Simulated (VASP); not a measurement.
Input of a VASP 6.6.1 run:

POSCAR

```
W
1.0
   -1.7170975000      1.4775025000      1.5973000000
    1.7170975000     -1.4775025000      1.5973000000
    1.7170975000      1.4775025000     -1.5973000000
W
1
Direct
    0.0000000000      0.0000000000      0.0000000000
```

Contents of INCAR.step1:

```
SYSTEM = W
PREC = Accurate
ENCUT = 520
ISMEAR = 0
SIGMA = 0.15
LREAL = .FALSE.
LASPH = .TRUE.
NELM = 100
NBANDS = 13
GGA = PE
ALGO = Normal
EDIFF = 1E-4
LWAVE = .TRUE.
LCHARG = .FALSE.
```

INCAR.step2

```
SYSTEM = W
PREC = Accurate
ENCUT = 520
EDIFF = 1E-6
ISMEAR = 0
SIGMA = 0.15
LREAL = .FALSE.
LASPH = .TRUE.
NELM = 100
ALGO = Normal
ISIF = 2
LWAVE = .FALSE.
LCHARG = .TRUE.
METAGGA = R2SCAN
LMIXTAU = .TRUE.
LELF = .TRUE.
LVHAR = .TRUE.
NBANDS = 13
ISTART = 1
```

File KPOINTS:

```
Automatic mesh
0
G
  20 20 20
  0 0 0
```

Potentials or basis: VASP PAW PBE potentials, release 64 (W_sv).

Command:

```console
$ cat potpaw_PBE.64/W_sv/POTCAR > POTCAR
$ cp INCAR.step1 INCAR
$ mpirun -np 1 vasp_std > vasp.out
$ cp INCAR.step2 INCAR
$ mpirun -np 1 vasp_std > vasp.out
```

(1) What does it give for the pressure?

(2) What does it give for the band gap on the k mesh?

Results:

(1) -2.2 GPa.

(2) zero (bands 7 and 8 overlap by 6.18 eV).

Caveat: the cell differs from its parent crystal (strain +0.0750 x Voigt [1, -1, 0, 0, 0, 0]); the stress differs along the axes, from -21 to 21 GPa; the PAW data sets were made with another functional, which shifts forces and pressure a little; spin-orbit coupling is left out, which moves the levels of the heavy elements.

Time and hardware: the r2SCAN single point behind this took 14 min of wall time on one MPI rank of Intel Xeon Platinum 8259CL (Skylake/Cascade Lake). The host was shared with other jobs, which can slow a run.
